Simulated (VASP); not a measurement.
# La in VASP: single point with PBEsol

Aim: the single point of La with PBEsol.

Everything below comes from runs of VASP 6.6.1. Logs are shortened: lines on timing, memory, paths and dates and some standing lists are left out, and cuts for length are marked.

## (1) The cell of the first run

The cell holds a slab with vacuum, 10 atoms: a = 3.651 Å, b = 3.651 Å, c = 42.912 Å, α = 90.00°, β = 90.00°, γ = 60.00°.

## (2) Single point, PBEsol

Contents of INCAR:

```
PREC     = Accurate       # precision mode
ENCUT    = 400            # plane-wave cutoff, eV
EDIFF    = 1E-6           # SCF threshold, eV
ISMEAR   = 1              # smearing method
SIGMA    = 0.1            # smearing width, eV
LREAL    = F              # projectors in reciprocal space
LASPH    = T              # aspherical terms in the spheres
NELM     = 200            # most SCF steps
ALGO     = Normal         # electronic algorithm
ISIF     = 2              # what is computed and relaxed
LWAVE    = F              # write WAVECAR
LCHARG   = F              # write CHGCAR
LDIPOL   = T            
IDIPOL   = 3            
DIPOL    = 0.5 0.5 0.500
GGA      = PS             # functional
NBANDS   = 66             # bands
GGA_COMPAT= F            
LMAXMIX  = 6              # l up to which the mixer works
NELMDL   = -8
```

Contents of KPOINTS:

```
regular mesh
0
Gamma
  15 15 1
```

Contents of POSCAR:

```
La
1.0
    3.6513194800      0.0000000000      0.0000000000
    1.8256597400      3.1621354270      0.0000000000
    0.0000000000      0.0000000000     42.9120202650
La
10
Direct
    0.6666666667      0.6666666667      0.1878579807
    0.0000000000      0.0000000000      0.2542033868
    0.6666666667      0.6666666667      0.3265056265
    0.0000000000      0.0000000000      0.3949308854
    0.6666666667      0.6666666667      0.4655008903
    0.0000000000      0.0000000000      0.5344990313
    0.6666666667      0.6666666667      0.6050690747
    0.0000000000      0.0000000000      0.6734942939
    0.6666666667      0.6666666667      0.7457967881
    0.0000000000      0.0000000000      0.8121420424
```

Potentials or basis: VASP PAW PBE potentials, release 64 (La).

Launch:

```
$ cat potpaw_PBE.64/La/POTCAR > POTCAR
$ mpirun -np 1 vasp_std > vasp.out
```

OUTCAR:

```text
PREC = Accurate
   ENCUT = 400
   EDIFF = 1E-6
   ISMEAR = 1
   LREAL = F
   LASPH = T
   NELM = 200
   ISIF = 2
   GGA = PS
   NELMDL = -8

 ion  position               nearest neighbor table
   1  0.667  0.667  0.188-   2 3.54   2 3.54   2 3.54
   2  0.000  0.000  0.254-   1 3.54   1 3.54   1 3.54
   3  0.667  0.667  0.327-   4 3.61   4 3.61   4 3.61
   4  0.000  0.000  0.395-   3 3.61   3 3.61   3 3.61
   5  0.667  0.667  0.466-   6 3.63   6 3.63   6 3.63
   6  0.000  0.000  0.534-   5 3.63   5 3.63   5 3.63
   7  0.667  0.667  0.605-   8 3.61   8 3.61   8 3.61
   8  0.000  0.000  0.673-   7 3.61   7 3.61   7 3.61
   9  0.667  0.667  0.746-  10 3.54  10 3.54  10 3.54
  10  0.000  0.000  0.812-   9 3.54   9 3.54   9 3.54

  LATTYP: Found a hexagonal cell.
 ALAT       =     3.6513194800
 C/A-ratio  =    11.7524693471

  Lattice vectors:

 A1 = (  -1.8256597400,  -3.1621354270,   0.0000000000)
 A2 = (   3.6513194800,   0.0000000000,   0.0000000000)
 A3 = (   0.0000000000,   0.0000000000,  42.9120202650)

Analysis of symmetry for initial positions (statically):
=====================================================================
 Subroutine PRICEL returns:
 Original cell was already a primitive cell.

 Routine SETGRP: Setting up the symmetry group for a
 hexagonal supercell.

 Subroutine GETGRP returns: Found 12 space group operations
 (whereof  6 operations were pure point group operations)
 out of a pool of 24 trial point group operations.

The static configuration has the point symmetry C_3v.
 The point group associated with its full space group is D_3d.

Analysis of symmetry for dynamics (positions and initial velocities):
=====================================================================
 Subroutine PRICEL returns:
 Original cell was already a primitive cell.

 Routine SETGRP: Setting up the symmetry group for a
 hexagonal supercell.

 Subroutine GETGRP returns: Found 12 space group operations
 (whereof  6 operations were pure point group operations)
 out of a pool of 24 trial point group operations.

The dynamic configuration has the point symmetry C_3v.
 The point group associated with its full space group is D_3d.

 Subroutine INISYM returns: Found 12 space group operations
 (whereof  6 operations are pure point group operations),
 and found     1 'primitive' translations

----------------------------------------------------------------------------------------

                                     Primitive cell

  volume of cell :     495.4608

  direct lattice vectors                    reciprocal lattice vectors
     3.651319480  0.000000000  0.000000000     0.273873597 -0.158120995  0.000000000
     1.825659740  3.162135427  0.000000000     0.000000000  0.316241990  0.000000000
     0.000000000  0.000000000 42.912020265     0.000000000  0.000000000  0.023303494

  length of vectors
     3.651319480  3.651319480 42.912020265     0.316241990  0.316241990  0.023303494

  position of ions in fractional coordinates (direct lattice)
     0.666666667  0.666666667  0.187857981
     0.000000000  0.000000000  0.254203387
     0.666666667  0.666666667  0.326505627
     0.000000000  0.000000000  0.394930885
     0.666666667  0.666666667  0.465500890
     0.000000000  0.000000000  0.534499031
     0.666666667  0.666666667  0.605069075
     0.000000000  0.000000000  0.673494294
     0.666666667  0.666666667  0.745796788
     0.000000000  0.000000000  0.812142042

  ion indices of the primitive-cell ions
   primitive index   ion index
                 1           1
                 2           2
                 3           3
                 4           4
                 5           5
                 6           6
                 7           7
                 8           8
                 9           9
                10          10

----------------------------------------------------------------------------------------

 KPOINTS: regular mesh

Automatic generation of k-mesh.
 Grid dimensions read from file:
 generate k-points for:   15   15    1

 Generating k-lattice:

  Cartesian coordinates                     Fractional coordinates (reciprocal lattice)
     0.018258240 -0.010541400  0.000000000     0.066666667 -0.000000000  0.000000000
     0.000000000  0.021082799  0.000000000     0.000000000  0.066666667  0.000000000
     0.000000000  0.000000000  0.023303494     0.000000000  0.000000000  1.000000000

  Length of vectors
     0.021082799  0.021082799  0.023303494

  Shift w.r.t. Gamma in fractional coordinates (k-lattice)
     0.000000000  0.000000000  0.000000000

 Subroutine IBZKPT returns following result:
 ===========================================

 Found     27 irreducible k-points:

 Following reciprocal coordinates:
            Coordinates               Weight
  0.000000  0.000000  0.000000      1.000000
  0.066667  0.000000  0.000000      6.000000
  0.133333  0.000000  0.000000      6.000000
  0.200000  0.000000  0.000000      6.000000
  0.266667  0.000000  0.000000      6.000000
  0.333333  0.000000  0.000000      6.000000
[... 16 lines left out ...]
 -0.466667  0.200000  0.000000     12.000000
 -0.400000  0.200000  0.000000      6.000000
 [... further k-points ...]
   k-points           NKPTS =     27   k-points in BZ     NKDIM =     27   number of bands    NBANDS=     66
   number of dos      NEDOS =    301   number of ions     NIONS =     10
   total plane-waves  NPLWV = 161280
   dimension x,y,z NGX =    24 NGY =   24 NGZ =  280
   dimension x,y,z NGXF=    48 NGYF=   48 NGZF=  560
   ions per type =              10
   NGX,Y,Z   is equivalent  to a cutoff of  10.93, 10.93, 10.85 a.u.
   NGXF,Y,Z  is equivalent  to a cutoff of  21.85, 21.85, 21.70 a.u.
 SYSTEM =  unknown system
   PREC   = accura    normal or accurate (medium, high low for compatibility)
   ISTART =      0    job   : 0-new  1-cont  2-samecut
   ICHARG =      2    charge: 1-file 2-atom 10-const
   ISPIN  =      1    spin polarized calculation?
   LNONCOLLINEAR =      F non collinear calculations
   LSORBIT =      F    spin-orbit coupling
   LASPH  =      T    aspherical Exc in radial PAW
   ENCUT  =  400.0 eV  29.40 Ry    5.42 a.u.   5.95  5.95 69.98*2*pi/ulx,y,z
   NELM   =    200;   NELMIN=  2; NELMDL= -8     # of ELM steps
   EDIFF  = 0.1E-05   stopping-criterion for ELM
   LREAL  =      F    real-space projection
   EDIFFG = 0.1E-04   stopping-criterion for IOM
   NSW    =      0    number of steps for IOM
   IBRION =     -1    ionic relax: 0-MD 1-quasi-New 2-CG
   NFREE  =      0    steps in history (QN), initial steepest desc. (CG)
   ISIF   =      2    stress and relaxation
   ISYM   =      2    0-nonsym 1-usesym 2-fastsym
   POTIM  = 0.5000    time-step for ionic-motion
   TEBEG  =    0.0;   TEEND  =   0.0 temperature during run
   PSTRESS=    0.0 pullay stress
   NELECT =     110.0000    total number of electrons
   NUPDOWN=      -1.0000    fix difference up-down
   EMIN   =  10.00;   EMAX   =-10.00  energy-range for DOS
   EFERMI =   0.00;   METHOD = LEGACY
   ISMEAR =     1;   SIGMA  =   0.10  broadening in eV -4-tet -1-fermi 0-gaus
   EFERMI_NEDOS =   21; number of points for ismear=-14 and -15
   IALGO  =     38    algorithm
   IMIX   =      4    mixing-type and parameters
     AMIX     =   0.40;   BMIX     =  1.00
     AMIX_MAG =   1.60;   BMIX_MAG =  1.00
  volume/ion in A,a.u.               =      49.55       334.35
  Fermi-wavevector in a.u.,A,eV,Ry     =   0.991294  1.873275 13.369963  0.982665
  Thomas-Fermi vector in A             =   2.123026
   LORBIT       =      0    0 simple, 1 ext, 2 COOP (PROOUT), +10 PAW based schemes
   GGA     = PS    functional components
   LHFCALC =     F    Hartree Fock is set to
   AEXX    =    0.0000 exact exchange contribution
   IVDW    =     0    specifies the selected vdW correction
   LEPSILON=     F    determine dielectric tensor
   LRPA    =     F    only Hartree local field effects (RPA)
 non-spin polarized calculation
 Methfessel and Paxton  Order N= 1 SIGMA  =   0.10
  energy-cutoff  :      400.00
  volume of cell :      495.46
 maximum number of plane-waves:      9102
   NGX = 11   NGY = 11   NGZ =139

 dipolmoment           0.000000      0.000000     -0.000000 electrons x Angstroem

 number of electron     109.9999983 magnetization

 dipolmoment           0.000000      0.000000      0.000064 electrons x Angstroem

 Free energy of the ion-electron system (eV)
  ---------------------------------------------------
  ext. energy  EPLUGINS =         0.00000000
  ---------------------------------------------------
  free energy    TOTEN  =       -51.90359199 eV

  energy without entropy =      -51.90390074  energy(sigma->0) =      -51.90369491

 E-fermi :   4.9314     XC(G=0):  -7.3849

 val. band max:        4.9308324579   @ k =   0.2667   0.0000   0.0000
 cond. band min:       4.9370098287   @ k =  -0.4000   0.2667   0.0000
 fundamental gap:      0.0061773708
 Fermi energy:         4.9314135375

 k-point     1 :       0.0000    0.0000    0.0000
  band No.  band energies     occupation
      1     -27.9727      2.00000
      2     -27.9716      2.00000
      3     -27.7876      2.00000
      4     -27.7617      2.00000
      5     -27.7222      2.00000
      6     -27.6495      2.00000
[... 58 lines left out ...]
     65       6.3471     -0.00000
     66       6.3601     -0.00000

 k-point     2 :       0.0667    0.0000    0.0000
  band No.  band energies     occupation
      1     -27.9646      2.00000
      2     -27.9636      2.00000
      3     -27.7780      2.00000
      4     -27.7526      2.00000
      5     -27.7139      2.00000
      6     -27.6423      2.00000
[... 1507 lines left out ...]
     65       5.9989     -0.00000
     66       6.0195     -0.00000

 k-point    24 :      -0.4000    0.2000    0.0000
  band No.  band energies     occupation
      1     -27.7640      2.00000
      2     -27.7630      2.00000
      3     -27.5046      2.00000
      4     -27.5018      2.00000
      5     -27.4945      2.00000
      6     -27.4737      2.00000
[... 58 lines left out ...]
     65       5.9059     -0.00000
     66       6.0404     -0.00000

 [... further k-points ...]

------------------------ aborting loop because EDIFF is reached ----------------------------------------

 vacuum level on the upper side and lower side of the slab       (xc-potential included)        -0.338        -0.339

  FORCE on cell =-STRESS in cart. coord.  units (eV):
  Direction    XX          YY          ZZ          XY          YZ          ZX
  --------------------------------------------------------------------------------------
  -------------------------------------------------------------------------------------
  Total       -0.8500735     -0.8500735      0.2019635     -0.0000000      0.0000000      0.0000000
  in kB       -2.7488927     -2.7488927      0.6530917     -0.0000000      0.0000000      0.0000000
  external PRESSURE =      -1.6148979 kB  Pullay stress =       0.0000000 kB

 VOLUME and BASIS-vectors are now :
 -----------------------------------------------------------------------------
  energy-cutoff  :      400.00
  volume of cell :      495.46
      direct lattice vectors                 reciprocal lattice vectors
     3.651319480  0.000000000  0.000000000     0.273873597 -0.158120995  0.000000000
     1.825659740  3.162135427  0.000000000     0.000000000  0.316241990  0.000000000
     0.000000000  0.000000000 42.912020265     0.000000000  0.000000000  0.023303494

 POSITION                                       TOTAL-FORCE (eV/Angst)
 -----------------------------------------------------------------------------------
      3.65132      2.10809      8.06137        -0.000000      0.000000     -0.008237
      0.00000      0.00000     10.90838         0.000000     -0.000000      0.000514
      3.65132      2.10809     14.01102         0.000000      0.000000      0.002766
      0.00000      0.00000     16.94728         0.000000      0.000000     -0.001537
      3.65132      2.10809     19.97558         0.000000     -0.000000      0.004241
      0.00000      0.00000     22.93643        -0.000000      0.000000     -0.004241
      3.65132      2.10809     25.96474        -0.000000     -0.000000      0.001537
      0.00000      0.00000     28.90100        -0.000000      0.000000     -0.002766
      3.65132      2.10809     32.00365        -0.000000      0.000000     -0.000514
      0.00000      0.00000     34.85066         0.000000      0.000000      0.008237
 -----------------------------------------------------------------------------------
    total drift:                               -0.000001     -0.000001      0.010413

  FREE ENERGIE OF THE ION-ELECTRON SYSTEM (eV)
  ---------------------------------------------------
  free  energy   TOTEN  =       -51.9035919931 eV

  energy  without entropy=      -51.9039007418  energy(sigma->0) =      -51.90369491

 vacuum level on the upper side and lower side of the slab         7.912         7.911
```

It took 52 min on 1 thread of Intel Xeon 8259CL, shared host; peak memory 0.71 GiB.

What came out:

```yaml
Free_energy: -51.9036 eV
Largest_force: 0.008 eV/Å
Band_gap_on_the_k_mesh: zero (bands 55 and 56 overlap by 1.21 eV)
```

Forces in eV/Å, atoms in the order of the input:
```
La   0.000  0.000 -0.008
La   0.000  0.000  0.001
La   0.000  0.000  0.003
La   0.000  0.000 -0.002
La   0.000  0.000  0.004
La   0.000  0.000 -0.004
La   0.000  0.000  0.002
La   0.000  0.000 -0.003
La   0.000  0.000 -0.001
La   0.000  0.000  0.008
```

Caveat: the PAW data sets were made with another functional, which shifts forces and pressure a little; spin-orbit coupling is left out, which moves the levels of the heavy elements.
